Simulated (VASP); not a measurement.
# Be7Te (Cmmm) in VASP: single point with PBE

Aim: the single point of Be7Te with PBE.

Program: VASP 6.6.1. These are calculated values, not measurements. Logs are shortened: lines on timing, memory, paths and dates and some standing lists are left out, and cuts for length are marked.

### Step 1. The cell of the first run

Symmetry: Cmmm, No. 65, orthorhombic system. Conventional cell: a = 4.382 Å, b = 7.872 Å, c = 5.648 Å, α = 90.00°, β = 90.00°, γ = 90.00°. Be (site symmetry 2) has 7 Be at 2.10 to 2.48 Å and 2 Te at 2.87 Å within 2.9 Å. Within 2.9 Å of Be (site symmetry m2m) lie 7 Be at 2.16 to 2.81 Å and 3 Te at 2.53 to 2.60 Å. Within 3.3 Å of Be (site symmetry mmm) lie 12 Be at 2.48 to 3.15 Å. Te (site symmetry mmm) has 14 Be at 2.53 to 2.87 Å within 3.3 Å.

The cell was generated, and may not be a known phase.

### Step 2. Single point, PBE

Contents of INCAR:

```
SYSTEM = Be7Te
  ALGO = Normal
  EDIFF = 1E-6
  ENCUT = 600
  GGA = PE
  GGA_COMPAT = .False.
  ISIF = 2
  ISMEAR = 0
  LASPH = .True.
  LCHARG = .False.
  LREAL = .False.
  LWAVE = .False.
  NBANDS = 20
  NELM = 120
  PREC = Accurate
  SIGMA = 0.2
```

Contents of KPOINTS:

```
k-points
0
Gamma
  5 5 3
  0 0 0
```

Contents of POSCAR:

```
Be7Te
1.0
    2.1908995232     -3.9361157460      0.0000000000
    2.1908995232      3.9361157460      0.0000000000
    0.0000000000      0.0000000000      5.6480409967
Be Te
7 1
Direct
    0.0000000000      0.5000000000      0.8143314319
    0.5000000000      0.0000000000      0.1856685681
    0.0000000000      0.5000000000      0.1856685681
    0.5000000000      0.0000000000      0.8143314319
    0.8213716916      0.1786283084      0.5000000000
    0.1786283084      0.8213716916      0.5000000000
    0.0000000000      0.0000000000      0.0000000000
    0.5000000000      0.5000000000      0.5000000000
```

Potentials or basis: VASP PAW PBE potentials, release 64 (Be, Te).

Launch:

```bash
$ cat potpaw_PBE.64/Be/POTCAR potpaw_PBE.64/Te/POTCAR > POTCAR
$ mpirun -np 1 vasp_std > vasp.out
```

OUTCAR:

```text
SYSTEM = Be7Te
   EDIFF = 1E-6
   ENCUT = 600
   GGA = PE
   ISIF = 2
   ISMEAR = 0
   LASPH = .True.
   LREAL = .False.
   NELM = 120
   PREC = Accurate

 ion  position               nearest neighbor table
   1  0.000  0.500  0.814-   3 2.10   5 2.16   6 2.16   4 2.19   4 2.19   8 2.87   8 2.87
   2  0.500  0.000  0.186-   4 2.10   5 2.16   6 2.16   3 2.19   3 2.19   8 2.87   8 2.87
   3  0.000  0.500  0.186-   1 2.10   5 2.16   6 2.16   2 2.19   2 2.19   8 2.87   8 2.87
   4  0.500  0.000  0.814-   2 2.10   5 2.16   6 2.16   1 2.19   1 2.19   8 2.87   8 2.87
   5  0.821  0.179  0.500-   1 2.16   2 2.16   3 2.16   4 2.16   8 2.53   8 2.60   8 2.60
   6  0.179  0.821  0.500-   1 2.16   2 2.16   3 2.16   4 2.16   8 2.53   8 2.60   8 2.60
   7  0.000  0.000  0.000-
   8  0.500  0.500  0.500-   5 2.53   6 2.53   6 2.60   5 2.60   6 2.60   5 2.60   1 2.87   2 2.87
                             2 2.87   4 2.87   3 2.87   1 2.87   3 2.87   4 2.87

  LATTYP: Found a base centered orthorhombic cell.
 ALAT       =     4.3817990464
 B/A-ratio  =     1.7965751986
 C/A-ratio  =     1.2889776407

  Lattice vectors:

 A1 = (   2.1908995232,  -3.9361157460,   0.0000000000)
 A2 = (   2.1908995232,   3.9361157460,   0.0000000000)
 A3 = (   0.0000000000,   0.0000000000,   5.6480409967)

Analysis of symmetry for initial positions (statically):
=====================================================================
 Subroutine PRICEL returns:
 Original cell was already a primitive cell.

 Routine SETGRP: Setting up the symmetry group for a
 base centered orthorhombic supercell.

 Subroutine GETGRP returns: Found  8 space group operations
 (whereof  8 operations were pure point group operations)
 out of a pool of  8 trial point group operations.

The static configuration has the point symmetry D_2h.

Analysis of symmetry for dynamics (positions and initial velocities):
=====================================================================
 Subroutine PRICEL returns:
 Original cell was already a primitive cell.

 Routine SETGRP: Setting up the symmetry group for a
 base centered orthorhombic supercell.

 Subroutine GETGRP returns: Found  8 space group operations
 (whereof  8 operations were pure point group operations)
 out of a pool of  8 trial point group operations.

The dynamic configuration has the point symmetry D_2h.

 Subroutine INISYM returns: Found  8 space group operations
 (whereof  8 operations are pure point group operations),
 and found     1 'primitive' translations

----------------------------------------------------------------------------------------

                                     Primitive cell

  volume of cell :      97.4133

  direct lattice vectors                    reciprocal lattice vectors
     2.190899523 -3.936115746  0.000000000     0.228216764 -0.127028785  0.000000000
     2.190899523  3.936115746  0.000000000     0.228216764  0.127028785  0.000000000
     0.000000000  0.000000000  5.648040997     0.000000000  0.000000000  0.177052539

  length of vectors
     4.504780559  4.504780559  5.648040997     0.261188062  0.261188062  0.177052539

  position of ions in fractional coordinates (direct lattice)
     0.000000000  0.500000000  0.814331432
     0.500000000  0.000000000  0.185668568
     0.000000000  0.500000000  0.185668568
     0.500000000  0.000000000  0.814331432
     0.821371692  0.178628308  0.500000000
     0.178628308  0.821371692  0.500000000
     0.000000000  0.000000000  0.000000000
     0.500000000  0.500000000  0.500000000

  ion indices of the primitive-cell ions
   primitive index   ion index
                 1           1
                 2           2
                 3           3
                 4           4
                 5           5
                 6           6
                 7           7
                 8           8

----------------------------------------------------------------------------------------

 KPOINTS: k-points

Automatic generation of k-mesh.
 Grid dimensions read from file:
 generate k-points for:    5    5    3

 Generating k-lattice:

  Cartesian coordinates                     Fractional coordinates (reciprocal lattice)
     0.045643353 -0.025405757  0.000000000     0.200000000  0.000000000  0.000000000
     0.045643353  0.025405757  0.000000000     0.000000000  0.200000000  0.000000000
     0.000000000  0.000000000  0.059017513     0.000000000  0.000000000  0.333333333

  Length of vectors
     0.052237612  0.052237612  0.059017513

  Shift w.r.t. Gamma in fractional coordinates (k-lattice)
     0.000000000  0.000000000  0.000000000

 Subroutine IBZKPT returns following result:
 ===========================================

 Found     18 irreducible k-points:

 Following reciprocal coordinates:
            Coordinates               Weight
  0.000000  0.000000  0.000000      1.000000
  0.200000  0.000000  0.000000      4.000000
  0.400000  0.000000  0.000000      4.000000
  0.200000  0.200000  0.000000      2.000000
  0.400000  0.200000  0.000000      4.000000
 -0.400000  0.200000  0.000000      4.000000
[... 10 lines left out ...]
  0.400000  0.400000  0.333333      4.000000
 -0.400000  0.400000  0.333333      4.000000
   k-points           NKPTS =     18   k-points in BZ     NKDIM =     18   number of bands    NBANDS=     20
   number of dos      NEDOS =    301   number of ions     NIONS =      8
   total plane-waves  NPLWV =  62208
   dimension x,y,z NGX =    36 NGY =   36 NGZ =   48
   dimension x,y,z NGXF=    72 NGYF=   72 NGZF=   96
   ions per type =               7   1
   NGX,Y,Z   is equivalent  to a cutoff of  13.29, 13.29, 14.13 a.u.
   NGXF,Y,Z  is equivalent  to a cutoff of  26.57, 26.57, 28.26 a.u.
 SYSTEM =  Be7Te
   PREC   = accura    normal or accurate (medium, high low for compatibility)
   ISTART =      0    job   : 0-new  1-cont  2-samecut
   ICHARG =      2    charge: 1-file 2-atom 10-const
   ISPIN  =      1    spin polarized calculation?
   LNONCOLLINEAR =      F non collinear calculations
   LSORBIT =      F    spin-orbit coupling
   LASPH  =      T    aspherical Exc in radial PAW
   ENCUT  =  600.0 eV  44.10 Ry    6.64 a.u.   9.00  9.00 11.28*2*pi/ulx,y,z
   NELM   =    120;   NELMIN=  2; NELMDL= -5     # of ELM steps
   EDIFF  = 0.1E-05   stopping-criterion for ELM
   LREAL  =      F    real-space projection
   EDIFFG = 0.1E-04   stopping-criterion for IOM
   NSW    =      0    number of steps for IOM
   IBRION =     -1    ionic relax: 0-MD 1-quasi-New 2-CG
   NFREE  =      0    steps in history (QN), initial steepest desc. (CG)
   ISIF   =      2    stress and relaxation
   ISYM   =      2    0-nonsym 1-usesym 2-fastsym
   POTIM  = 0.5000    time-step for ionic-motion
   TEBEG  =    0.0;   TEEND  =   0.0 temperature during run
   PSTRESS=    0.0 pullay stress
   NELECT =      20.0000    total number of electrons
   NUPDOWN=      -1.0000    fix difference up-down
   EMIN   =  10.00;   EMAX   =-10.00  energy-range for DOS
   EFERMI =   0.00;   METHOD = LEGACY
   ISMEAR =     0;   SIGMA  =   0.20  broadening in eV -4-tet -1-fermi 0-gaus
   EFERMI_NEDOS =   21; number of points for ismear=-14 and -15
   IALGO  =     38    algorithm
   IMIX   =      4    mixing-type and parameters
     AMIX     =   0.40;   BMIX     =  1.00
     AMIX_MAG =   1.60;   BMIX_MAG =  1.00
  volume/ion in A,a.u.               =      12.18        82.17
  Fermi-wavevector in a.u.,A,eV,Ry     =   0.965781  1.825062 12.690609  0.932733
  Thomas-Fermi vector in A             =   2.095527
   LORBIT       =      0    0 simple, 1 ext, 2 COOP (PROOUT), +10 PAW based schemes
   GGA     = PE    functional components
   LHFCALC =     F    Hartree Fock is set to
   AEXX    =    0.0000 exact exchange contribution
   IVDW    =     0    specifies the selected vdW correction
   LEPSILON=     F    determine dielectric tensor
   LRPA    =     F    only Hartree local field effects (RPA)
 non-spin polarized calculation
 Gauss-broadening in eV      SIGMA  =   0.20
  energy-cutoff  :      600.00
  volume of cell :       97.41
 maximum number of plane-waves:      3268
   NGX = 17   NGY = 17   NGZ = 23

 number of electron      20.0000000 magnetization

 Free energy of the ion-electron system (eV)
  ---------------------------------------------------
  ext. energy  EPLUGINS =         0.00000000
  ---------------------------------------------------
  free energy    TOTEN  =       -24.40616734 eV

  energy without entropy =      -24.36996077  energy(sigma->0) =      -24.38806406

 E-fermi :   6.1291     XC(G=0):  -9.8758

 val. band max:        6.0949203022   @ k =  -0.2000   0.2000   0.3333
 cond. band min:       6.2070807493   @ k =  -0.4000   0.2000   0.0000
 fundamental gap:      0.1121604471
 Fermi energy:         6.1291323828

 k-point     1 :       0.0000    0.0000    0.0000
  band No.  band energies     occupation
      1      -7.5994      2.00000
      2      -0.7744      2.00000
      3      -0.6015      2.00000
      4       0.9702      2.00000
      5       2.2092      2.00000
      6       2.9202      2.00000
[... 12 lines left out ...]
     19      10.3211      0.00000
     20      10.5103      0.00000

 k-point     2 :       0.2000    0.0000    0.0000
  band No.  band energies     occupation
      1      -7.3888      2.00000
      2      -1.0244      2.00000
      3      -0.2525      2.00000
      4       0.1135      2.00000
      5       1.0838      2.00000
      6       2.1279      2.00000
[... 12 lines left out ...]
     19      11.2834      0.00000
     20      11.7935      0.00000

 k-point     3 :       0.4000    0.0000    0.0000
  band No.  band energies     occupation
      1      -6.9593      2.00000
      2      -2.2765      2.00000
      3       0.1252      2.00000
      4       0.5662      2.00000
      5       0.7315      2.00000
      6       1.6570      2.00000
[... 12 lines left out ...]
     19      12.4931      0.00000
     20      12.8809      0.00000

 k-point     4 :       0.2000    0.2000    0.0000
  band No.  band energies     occupation
      1      -7.0603      2.00000
      2      -1.4134      2.00000
      3      -1.1202      2.00000
      4       0.4201      2.00000
      5       0.8887      2.00000
      6       2.2705      2.00000
[... 12 lines left out ...]
     19      12.1633      0.00000
     20      13.1032      0.00000

 k-point     5 :       0.4000    0.2000    0.0000
  band No.  band energies     occupation
      1      -6.7918      2.00000
      2      -2.3727      2.00000
      3      -1.2622      2.00000
      4       1.3567      2.00000
      5       1.4043      2.00000
      6       1.8601      2.00000
[... 12 lines left out ...]
     19      12.5956      0.00000
     20      13.0025      0.00000
[... 215 lines left out ...]
      6       1.8745      2.00000
[... 12 lines left out ...]
     19      12.2873      0.00000
     20      12.3905      0.00000

 k-point    16 :      -0.2000    0.2000    0.3333
  band No.  band energies     occupation
      1      -7.3358      2.00000
      2      -1.8330      2.00000
      3      -0.9052      2.00000
      4       1.2899      2.00000
      5       1.9674      2.00000
      6       2.4501      2.00000
[... 12 lines left out ...]
     19      10.7520      0.00000
     20      12.8323      0.00000

 k-point    17 :       0.4000    0.4000    0.3333
  band No.  band energies     occupation
      1      -6.7274      2.00000
      2      -2.6818      2.00000
      3      -0.6571      2.00000
      4      -0.1744      2.00000
      5       0.5312      2.00000
      6       1.6371      2.00000
[... 12 lines left out ...]
     19      12.5085      0.00000
     20      13.0937      0.00000

 k-point    18 :      -0.4000    0.4000    0.3333
  band No.  band energies     occupation
      1      -6.8798      2.00000
      2      -2.6525      2.00000
      3      -0.8402      2.00000
      4       0.5405      2.00000
      5       0.7672      2.00000
      6       2.2165      2.00000
[... 12 lines left out ...]
     19      11.8891      0.00000
     20      12.0568      0.00000

------------------------ aborting loop because EDIFF is reached ----------------------------------------

  FORCE on cell =-STRESS in cart. coord.  units (eV):
  Direction    XX          YY          ZZ          XY          YZ          ZX
  --------------------------------------------------------------------------------------
  -------------------------------------------------------------------------------------
  Total       -0.0404127     -0.0164771     -0.1493396      0.0000000      0.0000000      0.0000000
  in kB       -0.6646768     -0.2710020     -2.4562214      0.0000000      0.0000000      0.0000000
  external PRESSURE =      -1.1306334 kB  Pullay stress =       0.0000000 kB

 VOLUME and BASIS-vectors are now :
 -----------------------------------------------------------------------------
  energy-cutoff  :      600.00
  volume of cell :       97.41
      direct lattice vectors                 reciprocal lattice vectors
     2.190899523 -3.936115746  0.000000000     0.228216764 -0.127028785  0.000000000
     2.190899523  3.936115746  0.000000000     0.228216764  0.127028785  0.000000000
     0.000000000  0.000000000  5.648040997     0.000000000  0.000000000  0.177052539

 POSITION                                       TOTAL-FORCE (eV/Angst)
 -----------------------------------------------------------------------------------
      1.09545      1.96806      4.59938        -0.000000      0.000000      0.034344
      1.09545     -1.96806      1.04866        -0.000000      0.000000     -0.034344
      1.09545      1.96806      1.04866         0.000000      0.000000     -0.034344
      1.09545     -1.96806      4.59938         0.000000      0.000000      0.034344
      2.19090     -2.52991      2.82402         0.000000     -0.030892     -0.000000
      2.19090      2.52991      2.82402         0.000000      0.030892      0.000000
      0.00000      0.00000      0.00000         0.000000      0.000000     -0.000000
      2.19090      0.00000      2.82402        -0.000000      0.000000     -0.000000
 -----------------------------------------------------------------------------------
    total drift:                                0.000000      0.000000      0.000000

  FREE ENERGIE OF THE ION-ELECTRON SYSTEM (eV)
  ---------------------------------------------------
  free  energy   TOTEN  =       -24.4061673360 eV

  energy  without entropy=      -24.3699607749  energy(sigma->0) =      -24.38806406
```

Run time: 29 s. Hardware: 1 thread of Intel Xeon 8481C, shared host; peak memory 0.25 GiB.

What came out:

| Property | Result |
| --- | --- |
| Free energy | -24.4062 eV |
| Pressure | -0.1 GPa |
| Largest force | 0.034 eV/Å |
| Band gap on the k mesh | zero (bands 10 and 11 overlap by 1.32 eV) |

Forces in eV/Å, atoms in the order of the input:
```
Be   0.000  0.000  0.034
Be   0.000  0.000 -0.034
Be   0.000  0.000 -0.034
Be   0.000  0.000  0.034
Be   0.000 -0.031  0.000
Be   0.000  0.031  0.000
Be   0.000  0.000  0.000
Te   0.000  0.000  0.000
```

Caveat: the k points lie up to 0.37 Å⁻¹ apart, too coarse for converged energies and pressures of a metal; spin-orbit coupling is left out, which moves the levels of the heavy elements.

The gap in the log of VASP goes by the Fermi energy; the results here count the filled bands.